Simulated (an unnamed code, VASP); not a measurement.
# BP in VASP and in the unnamed code

```xyz
2
Lattice="3.1955 0.0000 0.0000 -1.5978 2.7674 0.0000 0.0000 0.0000 21.3400" Properties=species:S:1:pos:R:3 pbc="T T T"
B     0.0000    1.8450   13.7910
P     0.0000    0.0000   13.7688
```

Alike in both runs: task single point; functional PBEsol; dispersion D4; k mesh 12 × 12 × 1; occupations gaussian, width 0.04 eV; no spin polarisation.

```csv
,VASP,unnamed code
version,VASP 6.6.1,unnamed code
potentials or method,"VASP PAW PBE potentials, release 64 (B, P), cutoff 420 eV","scalar-relativistic, plane waves, PAW"
valence electrons in the cell,8,8
```

|  | VASP | unnamed code | unnamed code less VASP |
| --- | --- | --- | --- |
| gap on the k mesh at the Fermi level (eV) | 0.87 | 0.85 | -0.013 |
| least direct gap on the mesh (eV) | 0.87 | 0.85 | -0.013 |
| rms of the force components (eV/Å) | 0.034 | 0.034 | +0.0002 |

VASP's potentials were made for PBE, not for PBEsol, and the unnamed code warns of the same on its side. Atom by atom the forces differ by 0.000 eV/Å (rms over components).

Cost of the runs:

- unnamed code: 2.5 s of wall time on 2 threads of an Arm Neoverse V2, started by `dft run input.yaml --threads 2 --pin off --max-ram 5120MiB --backend cpu --events-out ev --progress --plain --runs-dir out`.

Each run was timed once on a host shared with other jobs, which can slow it. A run may also have computed things that aren't shown. The unnamed code was a development build. These times show the scale of the cost.
